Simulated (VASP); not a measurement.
A run of VASP 6.6.1 is set up as follows.

File INCAR:

```
  PREC = Accurate
  ENCUT = 500
  EDIFF = 1E-6
  ISMEAR = 0
  SIGMA = 0.01
  LREAL = F
  LASPH = T
  NELM = 200
  ALGO = Normal
  ISIF = 2
  LWAVE = F
  LCHARG = T
  LDAU = T
  LDAUTYPE = 1
  LDAUL = 2 -1
  LDAUU = 5.4 0
  LDAUJ = 0.9 0
  LDAUPRINT = 1
  GGA = PE
  IVDW = 13
  LELF = T
  LVHAR = T
  NBANDS = 16
  GGA_COMPAT = F
```

File KPOINTS:

```
regular mesh
0
Gamma
  8 8 8
```

The input POSCAR:

```
ZnS
1.0
    0.0000000000      2.7020000000      2.7020000000
    2.7020000000      0.0000000000      2.7020000000
    2.7020000000      2.7020000000      0.0000000000
Zn S
1 1
Direct
    0.2500000000      0.2500000000      0.2500000000
    0.0000000000      0.0000000000      0.0000000000
```

Potentials or basis: VASP PAW PBE potentials, release 64 (Zn, S).

The run is started by

```bash
$ cat potpaw_PBE.64/Zn/POTCAR potpaw_PBE.64/S/POTCAR > POTCAR
$ mpirun -np 1 vasp_std > vasp.out
```

Problem. Estimate the pressure.

Solution. -2.4 GPa.

Problem. What does it give for the band gap on the k mesh?

Solution. 2.41 eV.

Problem. Predict the dispersion energy per atom.

Solution. -0.306 eV.

Eigenvalues of the final occupation matrices:
```tsv
site	spin	trace	eigenvalues
site 1 d	1	4.95	0.98 0.98 1.00 1.00 1.00
site 1 d	2	4.95	0.98 0.98 1.00 1.00 1.00
```

Time and hardware: the PBE+D4+U single point behind this (2 atoms in its input) took 19 s (wall time) on one MPI rank of Intel Xeon 8481C. The host was shared with other jobs.
